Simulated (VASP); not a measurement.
# ZnS (P6_3mc) in VASP: further runs

The runs below take ZnS through single point, with PBE.

All numbers are computed with VASP 6.6.1; they aren't measurements. Logs are shortened: lines on timing, memory, paths and dates and some standing lists are left out, and cuts for length are marked.

## (1) The cell of the first run

The structure is hexagonal, space group P6_3mc (No. 186). Conventional cell: a = 3.854 Å, b = 3.854 Å, c = 6.243 Å, α = 90.00°, β = 90.00°, γ = 120.00°. Zn (site symmetry 3m) has 4 S at 2.35 Å within 3.1 Å. S (site symmetry 3m) has 4 Zn at 2.35 Å within 3.1 Å.

## (2) Single point, PBE

INCAR

```
SYSTEM = ZnS
  PREC = Accurate
  ENCUT = 500
  EDIFF = 1E-6
  ISMEAR = 0
  SIGMA = 0.01
  LREAL = .False.
  LASPH = .True.
  NELM = 120
  ALGO = Normal
  ISIF = 2
  LWAVE = .False.
  LCHARG = .False.
  GGA = PE
  NBANDS = 26
  GGA_COMPAT = .False.
```

KPOINTS

```
regular mesh
0
Gamma
  9 9 4
  0 0 0
```

POSCAR

```
ZnS
1.0
    3.8540913567      0.0000000000      0.0000000000
   -1.9270456783      3.3377410234      0.0000000000
    0.0000000000      0.0000000000      6.2425029846
Zn S
2 2
Direct
    0.3333333333      0.6666666667     -0.0008252186
    0.6666666667      0.3333333333      0.4991747814
    0.3333333333      0.6666666667      0.3758252186
    0.6666666667      0.3333333333      0.8758252186
```

Potentials or basis: VASP PAW PBE potentials, release 64 (Zn, S).

Started as:

```sh
cat potpaw_PBE.64/Zn/POTCAR potpaw_PBE.64/S/POTCAR > POTCAR
mpirun -np 1 vasp_std > vasp.out
```

OUTCAR:

```text
SYSTEM = ZnS
   PREC = Accurate
   ENCUT = 500
   EDIFF = 1E-6
   ISMEAR = 0
   LREAL = .False.
   LASPH = .True.
   NELM = 120
   ISIF = 2
   GGA = PE

 ion  position               nearest neighbor table
   1  0.333  0.667  0.999-   3 2.35   4 2.35   4 2.35   4 2.35
   2  0.667  0.333  0.499-   4 2.35   3 2.35   3 2.35   3 2.35
   3  0.333  0.667  0.376-   1 2.35   2 2.35   2 2.35   2 2.35
   4  0.667  0.333  0.876-   2 2.35   1 2.35   1 2.35   1 2.35

  LATTYP: Found a hexagonal cell.
 ALAT       =     3.8540913567
 C/A-ratio  =     1.6197080990

  Lattice vectors:

 A1 = (   3.8540913567,   0.0000000000,   0.0000000000)
 A2 = (  -1.9270456783,   3.3377410234,   0.0000000000)
 A3 = (   0.0000000000,   0.0000000000,   6.2425029846)

Analysis of symmetry for initial positions (statically):
=====================================================================
 Subroutine PRICEL returns:
 Original cell was already a primitive cell.

 Routine SETGRP: Setting up the symmetry group for a
 hexagonal supercell.

 Subroutine GETGRP returns: Found 12 space group operations
 (whereof  6 operations were pure point group operations)
 out of a pool of 24 trial point group operations.

The static configuration has the point symmetry C_3v.
 The point group associated with its full space group is C_6v.

Analysis of symmetry for dynamics (positions and initial velocities):
=====================================================================
 Subroutine PRICEL returns:
 Original cell was already a primitive cell.

 Routine SETGRP: Setting up the symmetry group for a
 hexagonal supercell.

 Subroutine GETGRP returns: Found 12 space group operations
 (whereof  6 operations were pure point group operations)
 out of a pool of 24 trial point group operations.

The dynamic configuration has the point symmetry C_3v.
 The point group associated with its full space group is C_6v.

 Subroutine INISYM returns: Found 12 space group operations
 (whereof  6 operations are pure point group operations),
 and found     1 'primitive' translations

----------------------------------------------------------------------------------------

                                     Primitive cell

  volume of cell :      80.3033

  direct lattice vectors                    reciprocal lattice vectors
     3.854091357  0.000000000  0.000000000     0.259464529  0.149801916  0.000000000
    -1.927045678  3.337741023  0.000000000     0.000000000  0.299603832  0.000000000
     0.000000000  0.000000000  6.242502985     0.000000000  0.000000000  0.160192154

  length of vectors
     3.854091357  3.854091357  6.242502985     0.299603832  0.299603832  0.160192154

  position of ions in fractional coordinates (direct lattice)
     0.333333333  0.666666667  0.999174781
     0.666666667  0.333333333  0.499174781
     0.333333333  0.666666667  0.375825219
     0.666666667  0.333333333  0.875825219

  ion indices of the primitive-cell ions
   primitive index   ion index
                 1           1
                 2           2
                 3           3
                 4           4

----------------------------------------------------------------------------------------

 KPOINTS: regular mesh

Automatic generation of k-mesh.
 Grid dimensions read from file:
 generate k-points for:    9    9    4

 Generating k-lattice:

  Cartesian coordinates                     Fractional coordinates (reciprocal lattice)
     0.028829392  0.016644657  0.000000000     0.111111111  0.000000000  0.000000000
     0.000000000  0.033289315  0.000000000     0.000000000  0.111111111  0.000000000
     0.000000000  0.000000000  0.040048039     0.000000000  0.000000000  0.250000000

  Length of vectors
     0.033289315  0.033289315  0.040048039

  Shift w.r.t. Gamma in fractional coordinates (k-lattice)
     0.000000000  0.000000000  0.000000000

 Subroutine IBZKPT returns following result:
 ===========================================

 Found     36 irreducible k-points:

 Following reciprocal coordinates:
            Coordinates               Weight
  0.000000  0.000000  0.000000      1.000000
  0.111111 -0.000000  0.000000      6.000000
  0.222222  0.000000  0.000000      6.000000
  0.333333  0.000000  0.000000      6.000000
  0.444444  0.000000  0.000000      6.000000
  0.111111  0.111111  0.000000      6.000000
[... 16 lines left out ...]
  0.333333  0.222222  0.250000     24.000000
  0.333333  0.333333  0.250000      4.000000
 [... further k-points ...]
   k-points           NKPTS =     36   k-points in BZ     NKDIM =     36   number of bands    NBANDS=     26
   number of dos      NEDOS =    301   number of ions     NIONS =      4
   total plane-waves  NPLWV =  37632
   dimension x,y,z NGX =    28 NGY =   28 NGZ =   48
   dimension x,y,z NGXF=    56 NGYF=   56 NGZF=   96
   ions per type =               2   2
   NGX,Y,Z   is equivalent  to a cutoff of  12.08, 12.08, 12.78 a.u.
   NGXF,Y,Z  is equivalent  to a cutoff of  24.16, 24.16, 25.57 a.u.
 SYSTEM =  ZnS
   PREC   = accura    normal or accurate (medium, high low for compatibility)
   ISTART =      0    job   : 0-new  1-cont  2-samecut
   ICHARG =      2    charge: 1-file 2-atom 10-const
   ISPIN  =      1    spin polarized calculation?
   LNONCOLLINEAR =      F non collinear calculations
   LSORBIT =      F    spin-orbit coupling
   LASPH  =      T    aspherical Exc in radial PAW
   ENCUT  =  500.0 eV  36.75 Ry    6.06 a.u.   7.03  7.03 11.38*2*pi/ulx,y,z
   NELM   =    120;   NELMIN=  2; NELMDL= -5     # of ELM steps
   EDIFF  = 0.1E-05   stopping-criterion for ELM
   LREAL  =      F    real-space projection
[... 7 lines left out ...]
   TEBEG  =    0.0;   TEEND  =   0.0 temperature during run
   PSTRESS=    0.0 pullay stress
   NELECT =      36.0000    total number of electrons
   NUPDOWN=      -1.0000    fix difference up-down
   EMIN   =  10.00;   EMAX   =-10.00  energy-range for DOS
   EFERMI =   0.00;   METHOD = LEGACY
   ISMEAR =     0;   SIGMA  =   0.01  broadening in eV -4-tet -1-fermi 0-gaus
   EFERMI_NEDOS =   21; number of points for ismear=-14 and -15
   IALGO  =     38    algorithm
   IMIX   =      4    mixing-type and parameters
     AMIX     =   0.40;   BMIX     =  1.00
     AMIX_MAG =   1.60;   BMIX_MAG =  1.00
  volume/ion in A,a.u.               =      20.08       135.48
  Fermi-wavevector in a.u.,A,eV,Ry     =   1.252943  2.367718 21.359314  1.569865
  Thomas-Fermi vector in A             =   2.386819
   LORBIT       =      0    0 simple, 1 ext, 2 COOP (PROOUT), +10 PAW based schemes
   GGA     = PE    functional components
   LHFCALC =     F    Hartree Fock is set to
   AEXX    =    0.0000 exact exchange contribution
   IVDW    =     0    specifies the selected vdW correction
   LEPSILON=     F    determine dielectric tensor
   LRPA    =     F    only Hartree local field effects (RPA)
 non-spin polarized calculation
 Gauss-broadening in eV      SIGMA  =   0.01
  energy-cutoff  :      500.00
  volume of cell :       80.30
 maximum number of plane-waves:      2060
   NGX = 15   NGY = 15   NGZ = 23

 number of electron      35.9999999 magnetization

 Free energy of the ion-electron system (eV)
  ---------------------------------------------------
  ext. energy  EPLUGINS =         0.00000000
  ---------------------------------------------------
  free energy    TOTEN  =       -13.68977070 eV

  energy without entropy =      -13.68977070  energy(sigma->0) =      -13.68977070

 E-fermi :   2.0407     XC(G=0):  -9.5405

 val. band max:        1.9438302552   @ k =   0.0000   0.0000   0.0000
 cond. band min:       4.0803579352   @ k =   0.0000   0.0000   0.0000
 fundamental gap:      2.1365276800
 Fermi energy:         2.0406560811

 k-point     1 :       0.0000    0.0000    0.0000
  band No.  band energies     occupation
      1     -11.0820      2.00000
      2     -10.1601      2.00000
      3      -4.3063      2.00000
      4      -4.3011      2.00000
      5      -4.3011      2.00000
      6      -4.2227      2.00000
[... 18 lines left out ...]
     25       9.6118      0.00000
     26      11.2040      0.00000

 k-point     2 :       0.1111   -0.0000    0.0000
  band No.  band energies     occupation
      1     -11.0025      2.00000
      2     -10.1174      2.00000
      3      -4.3100      2.00000
      4      -4.2859      2.00000
      5      -4.2850      2.00000
      6      -4.2134      2.00000
[... 18 lines left out ...]
     25       9.9764      0.00000
     26      10.6907      0.00000

 k-point     3 :       0.2222    0.0000    0.0000
  band No.  band energies     occupation
      1     -10.7840      2.00000
      2     -10.0126      2.00000
      3      -4.3114      2.00000
      4      -4.2528      2.00000
      5      -4.2482      2.00000
      6      -4.1712      2.00000
[... 18 lines left out ...]
     25      10.1367      0.00000
     26      10.9286      0.00000

 k-point     4 :       0.3333    0.0000    0.0000
  band No.  band energies     occupation
      1     -10.4904      2.00000
      2      -9.9110      2.00000
      3      -4.2969      2.00000
      4      -4.2154      2.00000
      5      -4.2072      2.00000
      6      -4.0781      2.00000
[... 18 lines left out ...]
     25      10.6701      0.00000
     26      11.5277      0.00000

 k-point     5 :       0.4444    0.0000    0.0000
  band No.  band energies     occupation
      1     -10.2443      2.00000
      2      -9.8807      2.00000
      3      -4.2857      2.00000
      4      -4.2002      2.00000
      5      -4.1137      2.00000
      6      -4.0201      2.00000
[... 18 lines left out ...]
     25      10.9753      0.00000
     26      13.0202      0.00000

 k-point     6 :       0.1111    0.1111    0.0000
  band No.  band energies     occupation
      1     -10.8533      2.00000
      2     -10.0435      2.00000
      3      -4.3057      2.00000
      4      -4.2648      2.00000
      5      -4.2591      2.00000
      6      -4.1937      2.00000
[... 427 lines left out ...]
 k-point    21 :       0.4444    0.1111    0.2500
  band No.  band energies     occupation
      1     -10.1212      2.00000
      2      -9.9200      2.00000
      3      -4.2782      2.00000
      4      -4.1788      2.00000
      5      -4.1531      2.00000
      6      -4.0379      2.00000
[... 18 lines left out ...]
     25      11.2305      0.00000
     26      12.3383      0.00000

 k-point    22 :       0.2222    0.2222    0.2500
  band No.  band energies     occupation
      1     -10.2734      2.00000
      2      -9.9464      2.00000
      3      -4.2395      2.00000
      4      -4.2282      2.00000
      5      -4.1340      2.00000
      6      -4.1112      2.00000
[... 18 lines left out ...]
     25      10.2672      0.00000
     26      11.4631      0.00000

 k-point    23 :       0.3333    0.2222    0.2500
  band No.  band energies     occupation
      1     -10.0803      2.00000
      2      -9.9153      2.00000
      3      -4.2425      2.00000
      4      -4.1801      2.00000
      5      -4.1163      2.00000
      6      -4.0354      2.00000
[... 18 lines left out ...]
     25      11.1007      0.00000
     26      11.7664      0.00000

 k-point    24 :       0.3333    0.3333    0.2500
  band No.  band energies     occupation
      1      -9.9591      2.00000
      2      -9.9591      2.00000
      3      -4.2364      2.00000
      4      -4.1370      2.00000
      5      -4.1370      2.00000
      6      -4.0234      2.00000
[... 18 lines left out ...]
     25      11.9287      0.00000
     26      12.0923      0.00000

 [... further k-points ...]

------------------------ aborting loop because EDIFF is reached ----------------------------------------

  FORCE on cell =-STRESS in cart. coord.  units (eV):
  Direction    XX          YY          ZZ          XY          YZ          ZX
  --------------------------------------------------------------------------------------
  -------------------------------------------------------------------------------------
  Total        0.0735160      0.0735160      0.6665122      0.0000000      0.0000000      0.0000000
  in kB        1.4667593      1.4667593     13.2979680      0.0000000      0.0000000      0.0000000
  external PRESSURE =       5.4104955 kB  Pullay stress =       0.0000000 kB

 VOLUME and BASIS-vectors are now :
 -----------------------------------------------------------------------------
  energy-cutoff  :      500.00
  volume of cell :       80.30
      direct lattice vectors                 reciprocal lattice vectors
     3.854091357  0.000000000  0.000000000     0.259464529  0.149801916  0.000000000
    -1.927045678  3.337741023  0.000000000     0.000000000  0.299603832  0.000000000
     0.000000000  0.000000000  6.242502985     0.000000000  0.000000000  0.160192154

 POSITION                                       TOTAL-FORCE (eV/Angst)
 -----------------------------------------------------------------------------------
     -0.00000      2.22516      6.23735        -0.000000      0.000000     -0.000903
      1.92705      1.11258      3.11610         0.000000     -0.000000     -0.000903
     -0.00000      2.22516      2.34609         0.000000     -0.000000      0.000903
      1.92705      1.11258      5.46734        -0.000000      0.000000      0.000903
 -----------------------------------------------------------------------------------
    total drift:                               -0.000000      0.000000     -0.000387

  FREE ENERGIE OF THE ION-ELECTRON SYSTEM (eV)
  ---------------------------------------------------
  free  energy   TOTEN  =       -13.6897706964 eV

  energy  without entropy=      -13.6897706964  energy(sigma->0) =      -13.68977070
```

It took 50 s on 1 thread of Intel Xeon 8481C, shared host; peak memory 0.22 GiB.

Results:

| Property | Result |
| --- | --- |
| Free energy | -13.6898 eV |
| Pressure | 0.5 GPa |
| Band gap on the k mesh | 2.14 eV |

Stress tensor (GPa, compression positive):
```
0.15 0.00 0.00
0.00 0.15 0.00
0.00 0.00 1.33
```

Levels at points of the mesh, in eV from the valence-band top:
```csv
k point,band 14,band 15,band 16,band 17,band 18,band 19,band 20,band 21,band 22,band 23
"(0.00, 0.00, 0.00)",-0.89,-0.89,-0.02,0.00,0.00,2.14,2.97,6.29,6.29,6.73
"(0.00, 0.00, 0.50)",-2.75,-0.46,-0.46,-0.46,-0.46,3.46,3.46,6.74,6.74,6.74
```

(Part 1 of 2 ends here.)
